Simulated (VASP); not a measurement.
Set up this calculation in VASP 6.6.1, as the native input.

* Task: single point
* Functional: PBE
* Potentials or basis: VASP PAW PBE potentials, release 64 (Zn, Ge_d, P)
* Cutoff: 500 eV
* k mesh: 6 × 6 × 6
* Occupations: fermi-dirac, width 0.02 eV
* Spin: no spin polarisation
* Dipole correction: no
* Further INCAR settings: ALGO = Normal; EDIFF = 1e-06; NBANDS = 46

The structure of ZnGeP2 lies in POSCAR:

```
ZnGeP2
1.0
   -2.8050408024      2.8050408024      5.5265534193
    2.8050408024     -2.8050408024      5.5265534193
    2.8050408024      2.8050408024     -5.5265534193
Zn Ge P
2 2 4
Direct
    0.7500000000      0.2500000000      0.5000000000
    0.0000000000      0.0000000000      0.0000000000
    0.2500000000      0.7500000000      0.5000000000
    0.5000000000      0.5000000000      0.0000000000
    0.1316867243      0.6250000000      0.0066867243
    0.8750000000      0.8683132757      0.4933132757
    0.3750000000      0.3816867243      0.5066867243
    0.6183132757      0.1250000000      0.9933132757
```

This cell differs from its parent crystal: strain +3.0%.

One way to write it, as run:

INCAR

```
SYSTEM = ZnGeP2
  ALGO = Normal
  EDIFF = 1E-6
  ENCUT = 500
  GGA = PE
  GGA_COMPAT = .False.
  ISIF = 2
  ISMEAR = -1
  LASPH = .True.
  LCHARG = .True.
  LELF = .True.
  LREAL = .False.
  LVHAR = .True.
  LWAVE = .False.
  NBANDS = 46
  NELM = 120
  PREC = Accurate
  SIGMA = 0.02
```

KPOINTS

```
k-points
0
Gamma
  6 6 6
  0 0 0
```

Potentials or basis: VASP PAW PBE potentials, release 64 (Zn, Ge_d, P).

Run with:

```bash
$ cat potpaw_PBE.64/Zn/POTCAR potpaw_PBE.64/Ge_d/POTCAR potpaw_PBE.64/P/POTCAR > POTCAR
$ mpirun -np 1 vasp_std > vasp.out
```

It gave:

The pressure is -3.8 GPa and the largest force is 0.069 eV/Å. The band gap on the k mesh is 0.81 eV.

Caveat: the cell differs from its parent crystal (strain +3.0%); the cell stands under tension.

Run time: 5.9 min on 1 thread of Intel(R) Xeon(R) Platinum 8259CL CPU @ 2.50GHz (Skylake/Cascade Lake) (shared host), peak memory 0.45 GiB.
